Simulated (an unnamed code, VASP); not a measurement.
# One calculation of InSb, two programs

```xyz
2
Lattice="0.0000 3.2977 3.2977 3.2977 0.0000 3.2977 3.2977 3.2977 0.0000" Properties=species:S:1:pos:R:3 pbc="T T T"
In    0.0000    0.0000    0.0000
Sb    1.6489    1.6489    1.6489
```

Alike in both runs: task single point; functional HSE06; k mesh 4 × 4 × 4; occupations fermi-dirac, width 0.05 eV; no spin polarisation.

|  | VASP | unnamed code |
| --- | --- | --- |
| version | VASP 6.6.1 | unnamed-code development build |
| potentials or method | VASP PAW PBE potentials, release 64 (In_d, Sb), cutoff 520 eV | plane waves, PAW datasets (generated soft set 1) |
| valence electrons in the cell | 18 | 28 |

|  | VASP | unnamed code | unnamed code less VASP |
| --- | --- | --- | --- |
| gap on the k mesh at the Fermi level (eV) | 0.20 | 0.17 | -0.027 |

VASP's potentials hold 18 valence electrons a cell and the unnamed code's 28, so a difference there can come from the potentials and not from the codes.

Neither program's run includes spin-orbit coupling.

Command: `mpirun -np 1 vasp_std > vasp.out`.
